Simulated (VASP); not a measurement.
Set up this calculation in VASP 6.6.1, as the native input.

```yaml
Task: single point
Functional: PBE
Potentials_or_basis: VASP PAW PBE potentials, release 64 (Al, N)
Cutoff: 600 eV
k_mesh: 3 × 3 × 2
Occupations: gaussian, width 0.01 eV
Spin: no spin polarisation
Dipole_correction: no
Further_INCAR_settings: LREAL = Auto; ALGO = Normal; EDIFF = 1e-06; NBANDS = 186
```

The structure of AlN lies in POSCAR:

```
AlN
1.0
    9.3857640000      0.0000000000      0.0000000000
   -4.6928820000      8.1283110000      0.0000000000
    0.0000000000      0.0000000000     10.0339100000
Al N
36 36
Direct
    0.2226260000      0.1164380000      0.2459310000
    0.1153400000      0.2211180000      0.4986010000
    0.2247280000      0.1069610000      0.7481810000
    0.1092440000      0.2165440000      0.9936300000
    0.2218840000      0.4454590000      0.2526380000
    0.1075050000      0.5538520000      0.4916100000
    0.2236200000      0.4431130000      0.7514750000
    0.1133590000      0.5600110000      0.9987250000
    0.2142550000      0.7731160000      0.2458440000
    0.1021920000      0.8969960000      0.4900430000
    0.2215610000      0.7749180000      0.7521970000
    0.1062630000      0.8885530000      1.0010520000
    0.5535700000      0.1181290000      0.2504790000
    0.4435260000      0.2212500000      0.4988470000
    0.5549310000      0.1126980000      0.7488280000
    0.4438130000      0.2236390000      1.0035040000
    0.5588620000      0.4419340000      0.2449620000
    0.4457160000      0.5520090000      0.4954280000
    0.5558360000      0.4480410000      0.7544340000
    0.4437250000      0.5549380000      0.9994620000
    0.5522290000      0.7743520000      0.2480460000
    0.4408560000      0.8870250000      0.4933560000
    0.5524290000      0.7757190000      0.7473780000
    0.4472290000      0.8849850000      1.0035730000
    0.8877760000      0.1139220000      0.2506200000
    0.7748080000      0.2239690000      0.5035790000
    0.8904870000      0.1090650000      0.7466490000
    0.7830610000      0.2257220000      0.9967540000
    0.8902850000      0.4475930000      0.2516540000
    0.7720600000      0.5569130000      0.4962010000
    0.8850590000      0.4465570000      0.7516820000
    0.7765900000      0.5657610000      0.9999230000
    0.8886610000      0.7696670000      0.2471360000
    0.7733730000      0.8879440000      0.5031760000
    0.8942790000      0.7740450000      0.7571820000
    0.7735980000      0.8934050000      0.9965610000
    0.2303190000      0.1117820000      0.4401850000
    0.1142200000      0.2270250000      0.1902340000
    0.2152890000      0.1100940000      0.9396690000
    0.1097460000      0.2225170000      0.6850320000
    0.2200760000      0.4350830000      0.4346980000
    0.1158050000      0.5461730000      0.1935400000
    0.2196980000      0.4418680000      0.9364240000
    0.1109200000      0.5522070000      0.6946160000
    0.2210150000      0.7755390000      0.4469580000
    0.1026500000      0.8934570000      0.1874410000
    0.2300650000      0.7675270000      0.9464360000
    0.1151510000      0.8868280000      0.6915720000
    0.5548030000      0.1073650000      0.4485620000
    0.4363000000      0.2068550000      0.1898670000
    0.5536460000      0.1095220000      0.9480920000
    0.4467030000      0.2180230000      0.6996210000
    0.5500320000      0.4422870000      0.4447720000
    0.4425970000      0.5493790000      0.1930230000
    0.5507200000      0.4472950000      0.9458270000
    0.4451850000      0.5545440000      0.6893200000
    0.5570480000      0.7779870000      0.4357620000
    0.4346500000      0.8888560000      0.1947570000
    0.5542640000      0.7817190000      0.9404860000
    0.4434580000      0.8825890000      0.6876170000
    0.8882560000      0.1092400000      0.4387870000
    0.7812320000      0.2245170000      0.1866500000
    0.8892270000      0.1132480000      0.9378070000
    0.7772640000      0.2250640000      0.6832240000
    0.8913180000      0.4470210000      0.4412190000
    0.7745160000      0.5530370000      0.1937610000
    0.8980370000      0.4358520000      0.9314120000
    0.7819620000      0.5582670000      0.6891120000
    0.8891150000      0.7793620000      0.4375730000
    0.7759240000      0.8893670000      0.1892310000
    0.8959130000      0.7783590000      0.9419440000
    0.7809510000      0.8861830000      0.6862030000
```

These files were run (other wordings do the same):

INCAR

```
PREC = Accurate
ENCUT = 600
EDIFF = 1E-6
ISMEAR = 0
SIGMA = 0.01
LREAL = Auto
LASPH = T
NELM = 120
ALGO = Normal
ISIF = 2
LWAVE = F
LCHARG = F
GGA = PE
NBANDS = 186
GGA_COMPAT = F
KPAR = 4
```

KPOINTS

```
Automatic mesh
0
Gamma
  3 3 2
```

Potentials or basis: VASP PAW PBE potentials, release 64 (Al, N).

Run with:

```sh
$ cat potpaw_PBE.64/Al/POTCAR potpaw_PBE.64/N/POTCAR > POTCAR
$ mpirun -np 4 vasp_std > vasp.out
```

Results of the run:

* Pressure: 1.2 GPa
* Largest force: 3.327 eV/Å
* Band gap on the k mesh: 3.77 eV

Caveat: forces of over 1 eV/Å act on the atoms, so gaps and moduli don't describe the material at rest.

Wall time 28 min on 4 MPI ranks on Intel(R) Xeon(R) Platinum 8259CL CPU @ 2.50GHz (Skylake/Cascade Lake) (shared host), peak memory 1.7 GiB a rank.
